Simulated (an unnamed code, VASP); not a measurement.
InGa3P4 in VASP and in the unnamed code

```
CELL_PARAMETERS angstrom
5.50615 0.00000 0.00000
0.00000 5.50615 0.00000
0.00000 0.00000 5.50615
ATOMIC_POSITIONS crystal
In 0.50000 0.50000 0.50000
Ga 0.00000 0.00000 0.50000
Ga 0.00000 0.50000 0.00000
Ga 0.50000 0.00000 0.00000
P 0.76028 0.76028 0.76028
P 0.76028 0.23972 0.23972
P 0.23972 0.76028 0.23972
P 0.23972 0.23972 0.76028
```

Alike in both runs: task relaxation of the atoms; functional PBE; k mesh 6 × 6 × 6; occupations gaussian, width 0.02 eV; no spin polarisation.

|  | VASP | unnamed code |
| --- | --- | --- |
| version | VASP 6.6.1 | unnamed code |
| potentials or method | VASP PAW PBE potentials, release 64 (In_d, Ga_d, P) | scalar-relativistic, plane waves, PAW |
| plane-wave cutoff (eV) | 520 | 420 |
| valence electrons in the cell | 72 | 72 |

```csv
,VASP,unnamed code,unnamed code less VASP
"gap on the k mesh at the Fermi level, each at its own relaxed structure (eV)",1.34,1.34,+0.001
```

The unnamed code's warnings: stress scf threshold loose.

Time and hardware:

- unnamed code: 7.3 s of wall time on 4 threads of an Arm Neoverse V2, started by `dft run input.yaml --threads 4 --pin off --max-ram 8192MiB --backend cpu --events-out ev --progress --plain --runs-dir out`.

Each time is that of a single run on a host shared with other jobs, which can slow it. The unnamed code's time covers its whole relaxation, of 2 steps. The unnamed code was a development build. These times show the scale of the cost.
